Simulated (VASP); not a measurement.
# GaAs (gw) (Imm2) in VASP: single point with PBEsol

Aim: the single point of GaAs (gw) with PBEsol.

Program: VASP 6.6.1. These are calculated values, not measurements. Logs are shortened: lines on timing, memory, paths and dates and some standing lists are left out, and cuts for length are marked.

**1. The cell of the first run**

The structure is orthorhombic, space group Imm2 (No. 44). The conventional cell has a = 3.962 Å, b = 4.025 Å, c = 5.603 Å, α = 90.00°, β = 90.00°, γ = 90.00°. Ga (site symmetry mm2) has 4 As at 2.43 to 2.44 Å within 3.2 Å. Within 3.2 Å of As (site symmetry mm2) lie 4 Ga at 2.43 to 2.44 Å.

**2. Single point, PBEsol**

INCAR

```
  PREC = Accurate
  ENCUT = 500
  EDIFF = 1E-6
  ISMEAR = 0
  SIGMA = 0.01
  LREAL = F
  LASPH = T
  NELM = 120
  ALGO = Normal
  ISIF = 2
  LWAVE = F
  LCHARG = F
  GGA = PS
  NBANDS = 16
  GGA_COMPAT = F
```

KPOINTS

```
regular mesh
0
Gamma
  4 4 4
```

POSCAR

```
GaAs
1.0
    0.0223259588      2.8237427850      2.8014168261
    2.8237427850      0.0223259588      2.8014168261
    2.8460687438      2.8460687438      0.0000000000
Ga As
1 1
Direct
    0.0011694892      0.0011694892     -0.0011694892
    0.2488305108      0.2488305108      0.2511694892
```

Potentials or basis: VASP PAW PBE potentials, release 64 (Ga_d, As).

The run is started by

```
cat potpaw_PBE.64/Ga_d/POTCAR potpaw_PBE.64/As/POTCAR > POTCAR
mpirun -np 1 vasp_std > vasp.out
```

OUTCAR:

```text
PREC = Accurate
   ENCUT = 500
   EDIFF = 1E-6
   ISMEAR = 0
   LREAL = F
   LASPH = T
   NELM = 120
   ISIF = 2
   GGA = PS

 ion  position               nearest neighbor table
   1  0.001  0.001  0.999-   2 2.43   2 2.43   2 2.44   2 2.44
   2  0.249  0.249  0.251-   1 2.43   1 2.43   1 2.44   1 2.44

  LATTYP: Found a body centered orthorhombic cell.
 ALAT       =     3.9618016695
 B/A-ratio  =     1.0159390481
 C/A-ratio  =     1.4142135623

  Lattice vectors:

 A1 = (   2.8237427850,   0.0223259588,  -2.8014168261)
 A2 = (  -2.8237427850,  -0.0223259588,  -2.8014168261)
 A3 = (   0.0223259588,   2.8237427850,   2.8014168261)

Analysis of symmetry for initial positions (statically):
=====================================================================
 Subroutine PRICEL returns:
 Original cell was already a primitive cell.

 Routine SETGRP: Setting up the symmetry group for a
 body centered orthorhombic supercell.

 Subroutine GETGRP returns: Found  4 space group operations
 (whereof  4 operations were pure point group operations)
 out of a pool of  8 trial point group operations.

The static configuration has the point symmetry C_2v.

Analysis of symmetry for dynamics (positions and initial velocities):
=====================================================================
 Subroutine PRICEL returns:
 Original cell was already a primitive cell.

 Routine SETGRP: Setting up the symmetry group for a
 body centered orthorhombic supercell.

 Subroutine GETGRP returns: Found  4 space group operations
 (whereof  4 operations were pure point group operations)
 out of a pool of  8 trial point group operations.

The dynamic configuration has the point symmetry C_2v.

 Subroutine INISYM returns: Found  4 space group operations
 (whereof  4 operations are pure point group operations),
 and found     1 'primitive' translations

----------------------------------------------------------------------------------------

                                     Primitive cell

  volume of cell :      44.6715

  direct lattice vectors                    reciprocal lattice vectors
     0.022325959  2.823742785  2.801416826    -0.178481115  0.178481115  0.178481115
     2.823742785  0.022325959  2.801416826     0.178481115 -0.178481115  0.178481115
     2.846068744  2.846068744  0.000000000     0.175680929  0.175680929 -0.178481115

  length of vectors
     3.977682491  3.977682491  4.024949017     0.309138360  0.309138360  0.305913527

  position of ions in fractional coordinates (direct lattice)
     0.001169489  0.001169489  0.998830511
     0.248830511  0.248830511  0.251169489

  ion indices of the primitive-cell ions
   primitive index   ion index
                 1           1
                 2           2

----------------------------------------------------------------------------------------

 KPOINTS: regular mesh

Automatic generation of k-mesh.
 Grid dimensions read from file:
 generate k-points for:    4    4    4

 Generating k-lattice:

  Cartesian coordinates                     Fractional coordinates (reciprocal lattice)
    -0.044620279  0.044620279  0.044620279     0.250000000  0.000000000  0.000000000
     0.044620279 -0.044620279  0.044620279     0.000000000  0.250000000  0.000000000
     0.043920232  0.043920232 -0.044620279    -0.000000000 -0.000000000  0.250000000

  Length of vectors
     0.077284590  0.077284590  0.076478382

  Shift w.r.t. Gamma in fractional coordinates (k-lattice)
     0.000000000  0.000000000  0.000000000

 Subroutine IBZKPT returns following result:
 ===========================================

 Found     18 irreducible k-points:

 Following reciprocal coordinates:
            Coordinates               Weight
  0.000000  0.000000  0.000000      1.000000
  0.250000  0.000000  0.000000      4.000000
  0.500000  0.000000  0.000000      2.000000
  0.250000  0.250000  0.000000      2.000000
  0.500000  0.250000  0.000000      4.000000
 -0.250000  0.250000  0.000000      2.000000
[... 10 lines left out ...]
  0.250000  0.250000  0.500000      2.000000
 -0.250000  0.250000  0.500000      2.000000
   k-points           NKPTS =     18   k-points in BZ     NKDIM =     18   number of bands    NBANDS=     16
   number of dos      NEDOS =    301   number of ions     NIONS =      2
   total plane-waves  NPLWV =  27000
   dimension x,y,z NGX =    30 NGY =   30 NGZ =   30
   dimension x,y,z NGXF=    60 NGYF=   60 NGZF=   60
   ions per type =               1   1
   NGX,Y,Z   is equivalent  to a cutoff of  12.54, 12.54, 12.39 a.u.
   NGXF,Y,Z  is equivalent  to a cutoff of  25.08, 25.08, 24.78 a.u.
 SYSTEM =  unknown system
   PREC   = accura    normal or accurate (medium, high low for compatibility)
   ISTART =      0    job   : 0-new  1-cont  2-samecut
   ICHARG =      2    charge: 1-file 2-atom 10-const
   ISPIN  =      1    spin polarized calculation?
   LNONCOLLINEAR =      F non collinear calculations
   LSORBIT =      F    spin-orbit coupling
   LASPH  =      T    aspherical Exc in radial PAW
   ENCUT  =  500.0 eV  36.75 Ry    6.06 a.u.   7.25  7.25  7.34*2*pi/ulx,y,z
   NELM   =    120;   NELMIN=  2; NELMDL= -5     # of ELM steps
   EDIFF  = 0.1E-05   stopping-criterion for ELM
   LREAL  =      F    real-space projection
   EDIFFG = 0.1E-04   stopping-criterion for IOM
   NSW    =      0    number of steps for IOM
   IBRION =     -1    ionic relax: 0-MD 1-quasi-New 2-CG
   NFREE  =      0    steps in history (QN), initial steepest desc. (CG)
   ISIF   =      2    stress and relaxation
   ISYM   =      2    0-nonsym 1-usesym 2-fastsym
   POTIM  = 0.5000    time-step for ionic-motion
   TEBEG  =    0.0;   TEEND  =   0.0 temperature during run
   PSTRESS=    0.0 pullay stress
   NELECT =      18.0000    total number of electrons
   NUPDOWN=      -1.0000    fix difference up-down
   EMIN   =  10.00;   EMAX   =-10.00  energy-range for DOS
   EFERMI =   0.00;   METHOD = LEGACY
   ISMEAR =     0;   SIGMA  =   0.01  broadening in eV -4-tet -1-fermi 0-gaus
   EFERMI_NEDOS =   21; number of points for ismear=-14 and -15
   IALGO  =     38    algorithm
   IMIX   =      4    mixing-type and parameters
     AMIX     =   0.40;   BMIX     =  1.00
     AMIX_MAG =   1.60;   BMIX_MAG =  1.00
  volume/ion in A,a.u.               =      22.34       150.73
  Fermi-wavevector in a.u.,A,eV,Ry     =   1.209174  2.285007 19.893095  1.462101
  Thomas-Fermi vector in A             =   2.344759
   LORBIT       =      0    0 simple, 1 ext, 2 COOP (PROOUT), +10 PAW based schemes
   GGA     = PS    functional components
   LHFCALC =     F    Hartree Fock is set to
   AEXX    =    0.0000 exact exchange contribution
   IVDW    =     0    specifies the selected vdW correction
   LEPSILON=     F    determine dielectric tensor
   LRPA    =     F    only Hartree local field effects (RPA)
 non-spin polarized calculation
 Gauss-broadening in eV      SIGMA  =   0.01
  energy-cutoff  :      500.00
  volume of cell :       44.67
 maximum number of plane-waves:      1151
 NGX is ok and might be reduce to    30
   NGX = 15   NGY = 15   NGZ = 15

 number of electron      18.0000002 magnetization

 Free energy of the ion-electron system (eV)
  ---------------------------------------------------
  ext. energy  EPLUGINS =         0.00000000
  ---------------------------------------------------
  free energy    TOTEN  =        -8.89994528 eV

  energy without entropy =       -8.89994528  energy(sigma->0) =       -8.89994528

 E-fermi :   4.1284     XC(G=0):  -9.8003

 val. band max:        4.0132662910   @ k =   0.0000   0.0000   0.0000
 cond. band min:       4.4841001758   @ k =   0.0000   0.0000   0.0000
 fundamental gap:      0.4708338847
 Fermi energy:         4.1284084374

 k-point     1 :       0.0000    0.0000    0.0000
  band No.  band energies     occupation
      1     -10.8920      2.00000
      2     -10.8916      2.00000
      3     -10.8898      2.00000
      4     -10.8105      2.00000
      5     -10.8092      2.00000
      6      -8.8757      2.00000
[... 8 lines left out ...]
     15      13.9948      0.00000
     16      14.1451      0.00000

 k-point     2 :       0.2500    0.0000    0.0000
  band No.  band energies     occupation
      1     -10.9372      2.00000
      2     -10.8799      2.00000
      3     -10.8785      2.00000
      4     -10.8099      2.00000
      5     -10.8090      2.00000
      6      -8.1559      2.00000
[... 8 lines left out ...]
     15      12.8090      0.00000
     16      12.9842      0.00000

 k-point     3 :       0.5000    0.0000    0.0000
  band No.  band energies     occupation
      1     -10.9761      2.00000
      2     -10.8714      2.00000
      3     -10.8704      2.00000
      4     -10.8055      2.00000
      5     -10.8051      2.00000
      6      -7.0237      2.00000
[... 8 lines left out ...]
     15      15.7556      0.00000
     16      15.9223      0.00000

 k-point     4 :       0.2500    0.2500    0.0000
  band No.  band energies     occupation
      1     -10.9565      2.00000
      2     -10.8670      2.00000
      3     -10.8662      2.00000
      4     -10.8233      2.00000
      5     -10.8023      2.00000
      6      -7.9175      2.00000
[... 8 lines left out ...]
     15      15.0176      0.00000
     16      15.3175      0.00000

 k-point     5 :       0.5000    0.2500    0.0000
  band No.  band energies     occupation
      1     -10.9862      2.00000
      2     -10.8608      2.00000
      3     -10.8541      2.00000
      4     -10.8220      2.00000
      5     -10.8017      2.00000
      6      -6.7342      2.00000
[... 8 lines left out ...]
     15      15.9165      0.00000
     16      16.5537      0.00000

 k-point     6 :      -0.2500    0.2500    0.0000
  band No.  band energies     occupation
      1     -10.9721      2.00000
      2     -10.8669      2.00000
      3     -10.8648      2.00000
      4     -10.8116      2.00000
      5     -10.8094      2.00000
      6      -7.1622      2.00000
[... 8 lines left out ...]
     15      14.4085      0.00000
     16      16.7535      0.00000

 k-point     7 :       0.5000    0.5000    0.0000
  band No.  band energies     occupation
      1     -11.0062      2.00000
      2     -10.8411      2.00000
      3     -10.8391      2.00000
      4     -10.8385      2.00000
      5     -10.7954      2.00000
      6      -6.2697      2.00000
[... 8 lines left out ...]
     15      17.2703      0.00000
     16      17.3117      0.00000

 k-point     8 :      -0.0000   -0.0000    0.2500
  band No.  band energies     occupation
      1     -10.9348      2.00000
      2     -10.8801      2.00000
      3     -10.8789      2.00000
      4     -10.8108      2.00000
      5     -10.8084      2.00000
      6      -8.1763      2.00000
[... 8 lines left out ...]
     15      12.9274      0.00000
     16      12.9880      0.00000

 k-point     9 :       0.2500    0.0000    0.2500
  band No.  band energies     occupation
      1     -10.9573      2.00000
      2     -10.8663      2.00000
      3     -10.8652      2.00000
      4     -10.8217      2.00000
      5     -10.8035      2.00000
      6      -7.9297      2.00000
[... 8 lines left out ...]
     15      15.1020      0.00000
     16      15.2561      0.00000
[... 58 lines left out ...]
 k-point    13 :      -0.2500    0.5000    0.2500
  band No.  band energies     occupation
      1     -10.9926      2.00000
      2     -10.8591      2.00000
      3     -10.8451      2.00000
      4     -10.8218      2.00000
      5     -10.8052      2.00000
      6      -6.2225      2.00000
[... 8 lines left out ...]
     15      16.2314      0.00000
     16      17.2660      0.00000

 k-point    14 :      -0.0000   -0.0000    0.5000
  band No.  band energies     occupation
      1     -10.9717      2.00000
      2     -10.8719      2.00000
      3     -10.8704      2.00000
      4     -10.8079      2.00000
      5     -10.8043      2.00000
      6      -7.0856      2.00000
[... 8 lines left out ...]
     15      15.5793      0.00000
     16      15.9354      0.00000

 k-point    15 :       0.2500    0.0000    0.5000
  band No.  band energies     occupation
      1     -10.9845      2.00000
      2     -10.8600      2.00000
      3     -10.8539      2.00000
      4     -10.8209      2.00000
      5     -10.8034      2.00000
      6      -6.7833      2.00000
[... 8 lines left out ...]
     15      15.8434      0.00000
     16      16.4841      0.00000

 k-point    16 :       0.5000    0.0000    0.5000
  band No.  band energies     occupation
      1     -11.0060      2.00000
      2     -10.8400      2.00000
      3     -10.8395      2.00000
      4     -10.8364      2.00000
      5     -10.7969      2.00000
      6      -6.2988      2.00000
[... 8 lines left out ...]
     15      17.0635      0.00000
     16      17.3402      0.00000

 k-point    17 :       0.2500    0.2500    0.5000
  band No.  band energies     occupation
      1     -10.9684      2.00000
      2     -10.8663      2.00000
      3     -10.8658      2.00000
      4     -10.8117      2.00000
      5     -10.8103      2.00000
      6      -7.2240      2.00000
[... 8 lines left out ...]
     15      13.9723      0.00000
     16      16.5162      0.00000

 k-point    18 :      -0.2500    0.2500    0.5000
  band No.  band energies     occupation
      1     -10.9926      2.00000
      2     -10.8588      2.00000
      3     -10.8450      2.00000
      4     -10.8202      2.00000
      5     -10.8065      2.00000
      6      -6.2334      2.00000
[... 8 lines left out ...]
     15      16.0489      0.00000
     16      17.2016      0.00000

------------------------ aborting loop because EDIFF is reached ----------------------------------------

  FORCE on cell =-STRESS in cart. coord.  units (eV):
  Direction    XX          YY          ZZ          XY          YZ          ZX
  --------------------------------------------------------------------------------------
  -------------------------------------------------------------------------------------
  Total        0.3603674      0.3603674      0.4909672     -0.2323829      0.0000000      0.0000000
  in kB       12.9248428     12.9248428     17.6089012     -8.3345841      0.0000000      0.0000000
  external PRESSURE =      14.4861956 kB  Pullay stress =       0.0000000 kB

 VOLUME and BASIS-vectors are now :
 -----------------------------------------------------------------------------
  energy-cutoff  :      500.00
  volume of cell :       44.67
      direct lattice vectors                 reciprocal lattice vectors
     0.022325959  2.823742785  2.801416826    -0.178481115  0.178481115  0.178481115
     2.823742785  0.022325959  2.801416826     0.178481115 -0.178481115  0.178481115
     2.846068744  2.846068744  0.000000000     0.175680929  0.175680929 -0.178481115

 POSITION                                       TOTAL-FORCE (eV/Angst)
 -----------------------------------------------------------------------------------
      2.84607      2.84607      0.00655         0.000000      0.000000     -0.010141
      1.42303      1.42303      1.39416        -0.000000     -0.000000      0.010141
 -----------------------------------------------------------------------------------
    total drift:                               -0.000002     -0.000002     -0.000225

  FREE ENERGIE OF THE ION-ELECTRON SYSTEM (eV)
  ---------------------------------------------------
  free  energy   TOTEN  =        -8.8999452841 eV

  energy  without entropy=       -8.8999452841  energy(sigma->0) =       -8.89994528
```

It took 21 s on 1 thread of Intel Xeon 6975P-C, shared host; peak memory 0.17 GiB.

What came out:

* Free energy: -8.8999 eV
* Pressure: 1.4 GPa
* Largest force: 0.010 eV/Å
* Band gap on the k mesh: 0.47 eV, direct

Forces on the atoms (eV/Å):
```
Ga   0.000  0.000 -0.010
As   0.000  0.000  0.010
```

Caveat: the k points lie up to 0.49 Å⁻¹ apart; the PAW data sets were made with another functional, which shifts forces and pressure a little.
